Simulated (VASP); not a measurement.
# LiNbO3 (R-3c) in VASP: a series of runs, part 2 of 3

VASP 6.6.1.

## 3. Single point, PBE

This run uses another cell than the first one, of 9.24 Å³/atom.

Input file INCAR:

```
SYSTEM = LiNbO3
PREC     = Accurate       ! precision mode
ENCUT    = 520            ! plane-wave cutoff, eV
EDIFF    = 1E-6           ! SCF threshold, eV
ISMEAR   = 0              ! smearing method
SIGMA    = 0.05           ! smearing width, eV
LREAL    = .FALSE.        ! projectors in reciprocal space
LASPH    = .TRUE.         ! aspherical terms in the spheres
NELM     = 60             ! most SCF steps
ALGO     = Normal         ! electronic algorithm
ISIF     = 2              ! what is computed and relaxed
LWAVE    = .FALSE.        ! write WAVECAR
LCHARG   = .FALSE.        ! write CHGCAR
GGA      = PE             ! functional
NBANDS   = 45             ! bands
```

Input file KPOINTS:

```
Automatic mesh
0
G
  6 6 6
  0 0 0
```

Input file POSCAR:

```
LiNbO3
1.0
    2.4287000000      1.4022105988      4.5218333333
   -2.4287000000      1.4022105988      4.5218333333
    0.0000000000     -2.8044211975      4.5218333334
Li Nb O
2 2 6
Direct
    0.2500000000      0.2500000000      0.2500000000
    0.7500000000      0.7500000000      0.7500000000
    0.0000000000      0.0000000000      0.0000000000
    0.5000000000      0.5000000000      0.5000000000
    0.1303353734      0.3696646266      0.7500000000
    0.7500000000      0.1303353734      0.3696646266
    0.3696646266      0.7500000000      0.1303353734
    0.8696646266      0.6303353734      0.2500000000
    0.2500000000      0.8696646266      0.6303353734
    0.6303353734      0.2500000000      0.8696646266
```

Potentials or basis: VASP PAW PBE potentials, release 64 (Li_sv, Nb_sv, O).

Started as:

```sh
> cat potpaw_PBE.64/Li_sv/POTCAR potpaw_PBE.64/Nb_sv/POTCAR potpaw_PBE.64/O/POTCAR > POTCAR
> mpirun -np 1 vasp_std > vasp.out
```

OUTCAR:

```text
SYSTEM = LiNbO3
   PREC = Accurate
   ENCUT = 520
   EDIFF = 1E-6
   ISMEAR = 0
   LREAL = .FALSE.
   LASPH = .TRUE.
   NELM = 60
   ISIF = 2
   GGA = PE

 ion  position               nearest neighbor table
   1  0.250  0.250  0.250-   9 1.85  10 1.85   8 1.85
   2  0.750  0.750  0.750-   6 1.85   7 1.85   5 1.85
   3  0.000  0.000  0.000-   5 1.89   8 1.89   7 1.89  10 1.89   9 1.89   6 1.89
   4  0.500  0.500  0.500-   5 1.89   8 1.89   6 1.89   9 1.89   7 1.89  10 1.89
   5  0.130  0.370  0.750-   2 1.85   3 1.89   4 1.89
   6  0.750  0.130  0.370-   2 1.85   4 1.89   3 1.89
   7  0.370  0.750  0.130-   2 1.85   3 1.89   4 1.89
   8  0.870  0.630  0.250-   1 1.85   3 1.89   4 1.89
   9  0.250  0.870  0.630-   1 1.85   4 1.89   3 1.89
  10  0.630  0.250  0.870-   1 1.85   3 1.89   4 1.89

  LATTYP: Found a trigonal (rhomboedric) cell.
 ALAT       =     5.3208791518
 COS(alpha) =     0.5833120412

  Lattice vectors:

 A1 = (   2.4287000000,   1.4022105988,   4.5218333333)
 A2 = (  -2.4287000000,   1.4022105988,   4.5218333333)
 A3 = (   0.0000000000,  -2.8044211975,   4.5218333334)

Analysis of symmetry for initial positions (statically):
=====================================================================
 Subroutine PRICEL returns:
 Original cell was already a primitive cell.

 Routine SETGRP: Setting up the symmetry group for a
 trigonal (rhombohedral) supercell.

 Subroutine GETGRP returns: Found 12 space group operations
 (whereof  6 operations were pure point group operations)
 out of a pool of 12 trial point group operations.

The static configuration has the point symmetry S_6 .
 The point group associated with its full space group is D_3d.

Analysis of symmetry for dynamics (positions and initial velocities):
[... 153 lines left out ...]
   GGA     = PE    functional components
   LHFCALC =     F    Hartree Fock is set to
   AEXX    =    0.0000 exact exchange contribution
   IVDW    =     0    specifies the selected vdW correction
   LEPSILON=     F    determine dielectric tensor
   LRPA    =     F    only Hartree local field effects (RPA)
 non-spin polarized calculation
 Gauss-broadening in eV      SIGMA  =   0.05
  energy-cutoff  :      520.00
  volume of cell :       92.40
 maximum number of plane-waves:      2505
   NGX = 19   NGY = 19   NGZ = 19

 number of electron      67.9999989 magnetization

 Free energy of the ion-electron system (eV)
  ---------------------------------------------------
  ext. energy  EPLUGINS =         0.00000000
  ---------------------------------------------------
  free energy    TOTEN  =       -77.52998893 eV

  energy without entropy =      -77.52998893  energy(sigma->0) =      -77.52998893

 E-fermi :   5.3384     XC(G=0): -11.5041

 val. band max:        5.1143503437   @ k =  -0.1667   0.1667   0.0000
 cond. band min:       8.0460699892   @ k =   0.5000   0.5000  -0.0000
 fundamental gap:      2.9317196455
 Fermi energy:         5.3383648094

 k-point     1 :       0.0000    0.0000    0.0000
  band No.  band energies     occupation
      1     -48.7121      2.00000
      2     -48.6792      2.00000
      3     -37.5023      2.00000
      4     -37.4984      2.00000
      5     -25.3010      2.00000
      6     -25.2614      2.00000
[... 1141 lines left out ...]
     44      15.7992      0.00000
     45      16.4612      0.00000

 [... further k-points ...]

------------------------ aborting loop because EDIFF is reached ----------------------------------------

  FORCE on cell =-STRESS in cart. coord.  units (eV):
  Direction    XX          YY          ZZ          XY          YZ          ZX
  --------------------------------------------------------------------------------------
  -------------------------------------------------------------------------------------
  Total       29.4552212     29.4552212     22.5192935      0.0000000     -0.0000000      0.0000000
  in kB      510.7636136    510.7636136    390.4922548      0.0000000     -0.0000000      0.0000000
  external PRESSURE =     470.6731607 kB  Pullay stress =       0.0000000 kB

 VOLUME and BASIS-vectors are now :
 -----------------------------------------------------------------------------
  energy-cutoff  :      520.00
  volume of cell :       92.40
      direct lattice vectors                 reciprocal lattice vectors
     2.428700000  1.402210599  4.521833333     0.205871454  0.118859939  0.073716413
    -2.428700000  1.402210599  4.521833333    -0.205871454  0.118859939  0.073716413
     0.000000000 -2.804421197  4.521833333     0.000000000 -0.237719879  0.073716413

 POSITION                                       TOTAL-FORCE (eV/Angst)
 -----------------------------------------------------------------------------------
      0.00000      0.00000      3.39138         0.000000     -0.000000     -0.000000
      0.00000      0.00000     10.17413         0.000000     -0.000000     -0.000000
      0.00000      0.00000      0.00000         0.000000     -0.000000     -0.000000
      0.00000      0.00000      6.78275         0.000000     -0.000000     -0.000000
     -0.58126     -1.40221      5.65229        -1.520988     -0.000000      0.000000
      1.50498      0.19772      5.65229         0.760494     -1.317214      0.000000
     -0.92372      1.20449      5.65229         0.760494      1.317214     -0.000000
      0.58126      1.40221      7.91321         1.520988     -0.000000      0.000000
     -1.50498     -0.19772      7.91321        -0.760494      1.317214     -0.000000
      0.92372     -1.20449      7.91321        -0.760494     -1.317214      0.000000
 -----------------------------------------------------------------------------------
    total drift:                               -0.000000      0.000000     -0.000000

  FREE ENERGIE OF THE ION-ELECTRON SYSTEM (eV)
  ---------------------------------------------------
  free  energy   TOTEN  =       -77.5299889274 eV

  energy  without entropy=      -77.5299889274  energy(sigma->0) =      -77.52998893
```

OSZICAR:

```text
N       E                     dE             d eps       ncg     rms          rms(c)
DAV:   1     0.757990175423E+03    0.75799E+03   -0.37392E+04  2880   0.162E+03
DAV:   2    -0.280772367610E+02   -0.78607E+03   -0.75646E+03  3684   0.560E+02
DAV:   3    -0.890207089316E+02   -0.60943E+02   -0.60452E+02  4328   0.146E+02
DAV:   4    -0.947441837136E+02   -0.57235E+01   -0.57048E+01  5128   0.378E+01
DAV:   5    -0.949577160919E+02   -0.21353E+00   -0.21344E+00  4257   0.613E+00    0.303E+01
DAV:   6    -0.770783828861E+02    0.17879E+02   -0.72167E+01  4512   0.541E+01    0.909E+00
DAV:   7    -0.774689564982E+02   -0.39057E+00   -0.61227E+00  4910   0.123E+01    0.636E+00
DAV:   8    -0.775142341113E+02   -0.45278E-01   -0.52455E-01  3984   0.450E+00    0.143E+00
DAV:   9    -0.775271758043E+02   -0.12942E-01   -0.70641E-02  5123   0.139E+00    0.696E-01
DAV:  10    -0.775309908476E+02   -0.38150E-02   -0.18986E-02  3848   0.111E+00    0.309E-01
DAV:  11    -0.775299332512E+02    0.10576E-02   -0.40316E-03  3864   0.566E-01    0.794E-02
DAV:  12    -0.775299860486E+02   -0.52797E-04   -0.30345E-04  3712   0.110E-01    0.141E-02
DAV:  13    -0.775299892858E+02   -0.32372E-05   -0.36595E-05  4344   0.479E-02    0.775E-03
DAV:  14    -0.775299889274E+02    0.35838E-06   -0.30069E-06  3035   0.140E-02
   1 F= -.77529989E+02 E0= -.77529989E+02  d E =-.150151E-11
```

It took 7.8 min on 1 thread of Oxide Virtual Turin-like, shared host; peak memory 0.27 GiB.

What came out:

| Quantity | Value |
| --- | --- |
| Free energy | -77.5300 eV |
| Largest force | 1.521 eV/Å |
| Band gap on the k mesh | 2.93 eV (least direct gap 3.11 eV) |

Forces on the atoms (eV/Å):
```
Li   0.000  0.000  0.000
Li   0.000  0.000  0.000
Nb   0.000  0.000  0.000
Nb   0.000  0.000  0.000
O   -1.521  0.000  0.000
O    0.760 -1.317  0.000
O    0.760  1.317  0.000
O    1.521  0.000  0.000
O   -0.760  1.317  0.000
O   -0.760 -1.317  0.000
```

Caveat: the cutoff is under 1.25 times the usual one of these potentials, so pressure, stress and relaxed cells hold a basis-set (Pulay) error; forces of over 1 eV/Å act on the atoms, so gaps and moduli don't describe the material at rest.

## 4. Single point, PBE

This run uses another cell than the first one, of 9.38 Å³/atom.

Input file INCAR:

```
  PREC = Accurate
  ENCUT = 520
  EDIFF = 1E-7
  ISMEAR = 0
  SIGMA = 0.05
  LREAL = F
  LASPH = T
  NELM = 80
  ALGO = Normal
  ISIF = 2
  LWAVE = F
  LCHARG = F
  GGA = PE
  NBANDS = 45
```

Input file KPOINTS:

```
regular mesh
0
Gamma
  6 6 6
```

POSCAR, as its differences from that of step 3:

```diff
@@ -2,5 +2,5 @@
 1.0
-    2.4287000000      1.4022105988      4.5218333333
-   -2.4287000000      1.4022105988      4.5218333333
-    0.0000000000     -2.8044211975      4.5218333334
+    2.4896500000      1.4374000978      4.3685666666
+   -2.4896500000      1.4374000978      4.3685666666
+    0.0000000000     -2.8748001953      4.3685666667
 Li Nb O
```

Started as:

```sh
> cat potpaw_PBE.64/Li_sv/POTCAR potpaw_PBE.64/Nb_sv/POTCAR potpaw_PBE.64/O/POTCAR > POTCAR
> mpirun -np 1 vasp_std > vasp.out
```

Wall time 5.5 min (1 thread of Oxide Virtual Turin-like, shared host); peak memory 0.26 GiB.

The run converged. Its results:

```yaml
Free_energy: -78.0789 eV
Largest_force: 1.327 eV/Å
Band_gap_on_the_k_mesh: 2.99 eV (least direct gap 3.05 eV)
```

Forces on the atoms (eV/Å):
```
Li   0.000  0.000  0.000
Li   0.000  0.000  0.000
Nb   0.000  0.000  0.000
Nb   0.000  0.000  0.000
O   -1.327  0.000  0.000
O    0.663 -1.149  0.000
O    0.663  1.149  0.000
O    1.327  0.000  0.000
O   -0.663  1.149  0.000
O   -0.663 -1.149  0.000
```

Levels at points of the mesh, in eV from the valence-band top:
```
           k point  band 31  band 32  band 33  band 34  band 35  band 36  band 37  band 38
(0.00, 0.00, 0.00)    -0.33    -0.23    -0.23    -0.01     3.04     3.04     3.24     5.69
(0.50, 0.00, 0.00)    -0.35    -0.35    -0.28    -0.28     4.89     4.89     4.99     4.99
(0.50, 0.50, 0.00)    -0.65    -0.38    -0.32    -0.25     2.99     4.33     4.80     5.18
(0.50, 0.50, 0.50)    -0.39    -0.39    -0.39    -0.39     4.91     4.91     5.34     5.34
```

Caveat: the cutoff is under 1.25 times the usual one of these potentials, so pressure, stress and relaxed cells hold a basis-set (Pulay) error; forces of over 1 eV/Å act on the atoms, so gaps and moduli don't describe the material at rest.

(Continued in part 3 of 3.)
